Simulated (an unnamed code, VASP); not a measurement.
Two plane-wave programs on AlGaAs2

Contents of POSCAR:

```
AlGaAs2
1.0
    4.0155116271      0.0000000000      0.0000000000
    0.0000000000      4.0155116271      0.0000000000
    0.0000000000      0.0000000000      5.6623033930
Al As Ga
1 2 1
Direct
    0.0000000000      0.0000000000      0.0000000000
    0.0000000000      0.5000000000      0.2492713591
    0.5000000000      0.0000000000      0.7507286409
    0.5000000000      0.5000000000      0.5000000000
```

File INCAR.step1:

```
SYSTEM = AlGaAs2
ALGO = Normal
EDIFF = 1E-5
ENCUT = 400
GGA = PE
GGA_COMPAT = .FALSE.
ISIF = 2
ISMEAR = 0
LASPH = .TRUE.
LCHARG = .FALSE.
LREAL = .FALSE.
LWAVE = .TRUE.
NBANDS = 21
NELM = 120
PREC = Accurate
SIGMA = 0.01
```

File INCAR.step2:

```
SYSTEM = AlGaAs2
AEXX = 0.1
ALGO = Normal
EDIFF = 1E-6
ENCUT = 400
GGA = PE
GGA_COMPAT = .FALSE.
HFSCREEN = 0.1
ISIF = 2
ISMEAR = 0
ISTART = 1
LASPH = .TRUE.
LCHARG = .FALSE.
LHFCALC = .TRUE.
LREAL = .FALSE.
LWAVE = .FALSE.
NBANDS = 21
NELM = 120
PREC = Accurate
PRECFOCK = Normal
SIGMA = 0.01
```

Contents of KPOINTS:

```
k-points
0
G
  4 4 2
  0 0 0
```

Input for the unnamed code:

```yaml
crystal:
  lattice:
    - [4.0155116271, 0.0, 0.0]
    - [0.0, 4.0155116271, 0.0]
    - [0.0, 0.0, 5.662303393]
  atoms:
    - { symbol: Al, position: [0.0, 0.0, 0.0] }
    - { symbol: As, position: [0.0, 0.5, 0.2492713591] }
    - { symbol: Ga, position: [0.5, 0.5, 0.5] }
    - { symbol: As, position: [0.5, 0.0, 0.7507286409] }
kpoints:
  mp_grid: { grid: [4, 4, 2] }
hamiltonian:
  xc: { exchange: pbe, correlation: pbe, exx: { coeff: 0.1, omega: 0.1 } }
scf:
  occupations: { method: fixed }
  n_extra_bands: 5
output:
  forces: true
  stress: true
  eigenvalues: true
```

Alike in both runs: task single point; functional PBE-based screened hybrid; k mesh 4 × 4 × 2; no spin polarisation.

```csv
,VASP,unnamed code
version,VASP 6.6.1,unnamed code
potentials or method,"VASP PAW PBE potentials, release 64 (Al, As, Ga_d)",plane waves
plane-wave cutoff (eV),400,420
occupations,"gaussian, width 0.01 eV",fixed
valence electrons in the cell,26,46
```

The unnamed code gave:

```
gap on the k mesh at the Fermi level (eV) : 1.49
rms of the force components (eV/Å)        : 0.021
```

Task: Estimate VASP's values.

Result: gap on the k mesh at the Fermi level (eV): 1.50; rms of the force components (eV/Å): 0.023.

VASP's potentials were made for PBE, not for PBE-based screened hybrid. VASP's potentials hold 26 valence electrons a cell and the unnamed code's 46, so a difference there can come from the potentials and not from the codes. The unnamed code's warnings: stress exchange threshold loose, stress scf threshold loose.

The k mesh is coarse, so the values compare programs but aren't converged.

Cost of the runs:

- unnamed code: 28 s of wall time on 4 threads of an Arm Neoverse N1, started by `dft run input.yaml --threads 4 --pin off --max-ram 3686MiB --backend cpu --events-out ev --progress --plain --runs-dir out`.

Each run was timed once on a shared host, so it is rough. A run may also have computed things that aren't shown. The unnamed code was a development build. These times show the scale of the cost.
